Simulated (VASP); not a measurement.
# MnAl5 (P2/c) in VASP: single point with PBE

Aim: the single point of MnAl5 with PBE.

Everything below comes from runs of VASP 6.6.1. Logs are shortened: lines on timing, memory, paths and dates and some standing lists are left out, and cuts for length are marked.

## 1. The cell of the first run

It takes space group P2/c (No. 13, monoclinic). Conventional cell: a = 4.945 Å, b = 4.497 Å, c = 8.410 Å, α = 90.00°, β = 96.01°, γ = 90.00°. Mn (site symmetry 2) has 10 Al at 2.48 to 2.68 Å within 3.3 Å. Al (site symmetry 1) has 2 Mn at 2.59 to 2.65 Å and 9 Al at 2.63 to 3.14 Å within 3.4 Å. Within 3.3 Å of Al (site symmetry 2) lie 2 Mn at 2.48 Å and 8 Al at 2.63 to 2.85 Å. Within 3.3 Å of Al (site symmetry 1) lie 2 Mn at 2.51 to 2.68 Å and 9 Al at 2.69 to 3.13 Å.

## 2. Single point, PBE, collinear spin, ferromagnetic start

INCAR

```
PREC = Accurate
ENCUT = 520
EDIFF = 1E-7
ISMEAR = 0
SIGMA = 0.1
LREAL = False
LASPH = True
NELM = 150
ALGO = Fast
ISIF = 2
LWAVE = False
LCHARG = True
ISPIN = 2
MAGMOM = 4 4 0 0 0 0 0 0 0 0 0 0
LORBIT = 11
LMAXMIX = 4
GGA = PE
LELF = True
LVHAR = True
NBANDS = 44
```

KPOINTS

```
Automatic mesh
0
Gamma
  4 4 2
```

POSCAR

```
MnAl5
1.0
    4.9446124801      0.0000000000      0.0000000000
    0.0000000000      4.4966489011      0.0000000000
   -0.8810388191      0.0000000000      8.3634513161
Mn Al
2 10
Direct
    0.0000000000      0.3436338086      0.2500000000
    0.0000000000      0.6563661914      0.7500000000
    0.7605758075      0.1650336718      0.6582478448
    0.7605758075      0.8349663282      0.1582478448
    0.5000000000      0.3049371412      0.2500000000
    0.5000000000      0.6950628588      0.7500000000
    0.2296514300      0.3392138058      0.5306296450
    0.2296514300      0.6607861942      0.0306296450
    0.2394241925      0.8349663282      0.3417521552
    0.2394241925      0.1650336718      0.8417521552
    0.7703485700      0.6607861942      0.4693703550
    0.7703485700      0.3392138058      0.9693703550
```

Potentials or basis: VASP PAW PBE potentials, release 64 (Mn_pv, Al).

Launch:

```
cat potpaw_PBE.64/Mn_pv/POTCAR potpaw_PBE.64/Al/POTCAR > POTCAR
mpirun -np 1 vasp_std > vasp.out
```

OUTCAR:

```text
PREC = Accurate
   ENCUT = 520
   EDIFF = 1E-7
   ISMEAR = 0
   LREAL = False
   LASPH = True
   NELM = 150
   ISIF = 2
   ISPIN = 2
   LORBIT = 11
   GGA = PE

 ion  position               nearest neighbor table
   1  0.000  0.344  0.250-   5 2.48   5 2.48  12 2.51   7 2.51   4 2.59   9 2.59   9 2.65   4 2.65
                             8 2.68  11 2.68
   2  0.000  0.656  0.750-   6 2.48   6 2.48  11 2.51   8 2.51   3 2.59  10 2.59   3 2.65  10 2.65
                            12 2.68   7 2.68
   3  0.761  0.165  0.658-   2 2.59   6 2.63   2 2.65  10 2.69  12 2.73  11 2.74   7 2.77  11 2.77
                             7 2.84   6 2.85  10 3.14
   4  0.761  0.835  0.158-   1 2.59   5 2.63   1 2.65   9 2.69  11 2.73  12 2.74   8 2.77  12 2.77
                             8 2.84   5 2.85   9 3.14
   5  0.500  0.305  0.250-   1 2.48   1 2.48   9 2.63   4 2.63  11 2.69   8 2.69  12 2.84   7 2.84
                             4 2.85   9 2.85
   6  0.500  0.695  0.750-   2 2.48   2 2.48  10 2.63   3 2.63  12 2.69   7 2.69   8 2.84  11 2.84
                            10 2.85   3 2.85
   7  0.230  0.339  0.531-   1 2.51   2 2.68   6 2.69  11 2.70  10 2.73   9 2.74   3 2.77   9 2.77
                             5 2.84   3 2.84  11 3.13
   8  0.230  0.661  0.031-   2 2.51   1 2.68   5 2.69  12 2.70   9 2.73  10 2.74   4 2.77  10 2.77
                             6 2.84   4 2.84  12 3.13
   9  0.239  0.835  0.342-   1 2.59   5 2.63   1 2.65   4 2.69   8 2.73   7 2.74  11 2.77   7 2.77
                            11 2.84   5 2.85   4 3.14
  10  0.239  0.165  0.842-   2 2.59   6 2.63   2 2.65   3 2.69   7 2.73   8 2.74  12 2.77   8 2.77
                            12 2.84   6 2.85   3 3.14
  11  0.770  0.661  0.469-   2 2.51   1 2.68   5 2.69   7 2.70   4 2.73   3 2.74   9 2.77   3 2.77
                             6 2.84   9 2.84   7 3.13
  12  0.770  0.339  0.969-   1 2.51   2 2.68   6 2.69   8 2.70   3 2.73   4 2.74  10 2.77   4 2.77
                             5 2.84  10 2.84   8 3.13

  LATTYP: Found a simple monoclinic cell.
 ALAT       =     4.9446124801
 B/A-ratio  =     0.9094037034
 C/A-ratio  =     1.7007863323
 COS(beta)  =    -0.1047642302

  Lattice vectors:

 A1 = (   4.9446124801,   0.0000000000,   0.0000000000)
 A2 = (   0.0000000000,   4.4966489011,   0.0000000000)
 A3 = (  -0.8810388191,   0.0000000000,   8.3634513161)

Analysis of symmetry for initial positions (statically):
=====================================================================
 Subroutine PRICEL returns:
 Original cell was already a primitive cell.

 Routine SETGRP: Setting up the symmetry group for a
 simple monoclinic supercell.
[... 212 lines left out ...]
      1     -39.4236      1.00000
      2     -39.4231      1.00000
      3     -39.3678      1.00000
      4     -39.3678      1.00000
      5     -39.3581      1.00000
      6     -39.3581      1.00000
[... 763 lines left out ...]
     39      12.9827      0.00000
     40      12.9827      0.00000
 Fermi energy:         7.9324645254

 spin component 2

 k-point     1 :       0.0000    0.0000    0.0000
  band No.  band energies     occupation
      1     -39.4234      1.00000
      2     -39.4229      1.00000
      3     -39.3676      1.00000
      4     -39.3676      1.00000
      5     -39.3580      1.00000
      6     -39.3579      1.00000
[... 763 lines left out ...]
     39      12.9827      0.00000
     40      12.9827      0.00000
 [bands above 40 left out]

------------------------ aborting loop because EDIFF is reached ----------------------------------------

  FORCE on cell =-STRESS in cart. coord.  units (eV):
  Direction    XX          YY          ZZ          XY          YZ          ZX
  --------------------------------------------------------------------------------------
  -------------------------------------------------------------------------------------
  Total        0.3829336     -0.7567150      0.7029918      0.0000000      0.0000000     -0.1780427
  in kB        3.2993418     -6.5198283      6.0569507      0.0000000      0.0000000     -1.5340089
  external PRESSURE =       0.9454881 kB  Pullay stress =       0.0000000 kB

 VOLUME and BASIS-vectors are now :
 -----------------------------------------------------------------------------
  energy-cutoff  :      520.00
  volume of cell :      185.95
      direct lattice vectors                 reciprocal lattice vectors
     4.944612480  0.000000000  0.000000000     0.202240318  0.000000000  0.021304790
     0.000000000  4.496648901  0.000000000     0.000000000  0.222387832  0.000000000
    -0.881038819  0.000000000  8.363451316     0.000000000  0.000000000  0.119567863

 POSITION                                       TOTAL-FORCE (eV/Angst)
 -----------------------------------------------------------------------------------
     -0.22026      1.54520      2.09086         0.000000      0.029330     -0.000000
     -0.66078      2.95145      6.27259         0.000000     -0.029330      0.000000
      3.18081      0.74210      5.50522        -0.011667      0.007997      0.007753
      3.62133      3.75455      1.32350        -0.011667     -0.007997      0.007753
      2.25205      1.37120      2.09086         0.000000      0.046060      0.000000
      1.81153      3.12545      6.27259         0.000000     -0.046060      0.000000
      0.66803      1.52533      4.43790         0.031244     -0.021099      0.013547
      1.10855      2.97132      0.25617         0.031244      0.021099      0.013547
      0.88276      3.75455      2.85823         0.011667     -0.007997     -0.007753
      0.44224      0.74210      7.03995         0.011667      0.007997     -0.007753
      3.39554      2.97132      3.92556        -0.031244      0.021099     -0.013547
      2.95502      1.52533      8.10728        -0.031244     -0.021099     -0.013547
 -----------------------------------------------------------------------------------
    total drift:                                0.000000      0.000000      0.000000

  FREE ENERGIE OF THE ION-ELECTRON SYSTEM (eV)
  ---------------------------------------------------
  free  energy   TOTEN  =       -56.5872522714 eV

  energy  without entropy=      -56.5786869544  energy(sigma->0) =      -56.58296961

 total charge

# of ion       s       p       d       tot
------------------------------------------
    1        0.317   6.296   5.289  11.902
    2        0.317   6.296   5.289  11.902
    3        0.415   0.379   0.000   0.794
    4        0.415   0.379   0.000   0.794
    5        0.441   0.370   0.000   0.811
    6        0.441   0.370   0.000   0.811
    7        0.416   0.381   0.000   0.797
    8        0.416   0.381   0.000   0.797
    9        0.415   0.379   0.000   0.794
   10        0.415   0.379   0.000   0.794
   11        0.416   0.381   0.000   0.797
   12        0.416   0.381   0.000   0.797
--------------------------------------------------
tot          4.840  16.372  10.579  31.792

 magnetization (x)

# of ion       s       p       d       tot
------------------------------------------
    1        0.000   0.000   0.000   0.000
    2        0.000   0.000   0.000   0.000
    3       -0.000  -0.000   0.000  -0.000
    4       -0.000  -0.000   0.000  -0.000
    5       -0.000  -0.000   0.000  -0.000
    6       -0.000  -0.000   0.000  -0.000
    7       -0.000  -0.000   0.000  -0.000
    8       -0.000  -0.000   0.000  -0.000
    9       -0.000  -0.000   0.000  -0.000
   10       -0.000  -0.000   0.000  -0.000
   11       -0.000  -0.000   0.000  -0.000
   12       -0.000  -0.000   0.000  -0.000
--------------------------------------------------
tot         -0.000  -0.000   0.000   0.000
```

OSZICAR:

```text
N       E                     dE             d eps       ncg     rms          rms(c)
DAV:   1     0.321783264782E+03    0.32178E+03   -0.25770E+04  3528   0.117E+03
DAV:   2    -0.362367427385E+02   -0.35802E+03   -0.33841E+03  3240   0.275E+02
DAV:   3    -0.578622938340E+02   -0.21626E+02   -0.20553E+02  3892   0.707E+01
[... 10 lines left out ...]
RMM:  14    -0.565872409969E+02   -0.52713E-04   -0.47757E-04  3991   0.942E-02    0.667E-02
RMM:  15    -0.565872464879E+02   -0.54910E-05   -0.13622E-04  3951   0.495E-02    0.280E-02
RMM:  16    -0.565872510359E+02   -0.45480E-05   -0.43362E-05  3948   0.288E-02    0.134E-02
RMM:  17    -0.565872522482E+02   -0.12124E-05   -0.12159E-05  4208   0.144E-02    0.755E-03
RMM:  18    -0.565872523057E+02   -0.57499E-07   -0.27045E-06  3757   0.714E-03    0.234E-03
RMM:  19    -0.565872522714E+02    0.34365E-07   -0.74996E-07  3089   0.357E-03
   1 F= -.56587252E+02 E0= -.56582970E+02  d E =-.856532E-02  mag=     0.0001
```

stdout:

```text
POSCAR found type information on POSCAR MnAl
 POSCAR found :  2 types and      12 ions
 scaLAPACK will be used
 LDA part: xc-table for (Slater+PW92), standard interpolation
 POSCAR, INCAR and KPOINTS ok, starting setup
 FFT: planning ... GRIDC
 FFT: planning ... GRID_SOFT
 FFT: planning ... GRID
 WAVECAR not read
 entering main loop
```

Wall time 15 min (1 thread of Intel Xeon 8259CL, shared host); peak memory 0.46 GiB.

Results:

* Free energy: -56.5873 eV
* Pressure: 0.1 GPa
* Largest force: 0.046 eV/Å
* Band gap on the k mesh: zero (filled and empty bands overlap)
* Net moment: 0.00 μB per cell
* Valence electrons inside the program's atomic spheres: Mn 11.90; Al 0.79, 0.81, 0.80 (each value once)

Forces in eV/Å, atoms in the order of the input:
```
Mn   0.000  0.029  0.000
Mn   0.000 -0.029  0.000
Al  -0.012  0.008  0.008
Al  -0.012 -0.008  0.008
Al   0.000  0.046  0.000
Al   0.000 -0.046  0.000
Al   0.031 -0.021  0.014
Al   0.031  0.021  0.014
Al   0.012 -0.008 -0.008
Al   0.012  0.008 -0.008
Al  -0.031  0.021 -0.014
Al  -0.031 -0.021 -0.014
```

Caveat: the k points lie up to 0.38 Å⁻¹ apart; the moments typed at the start vanished in this run.
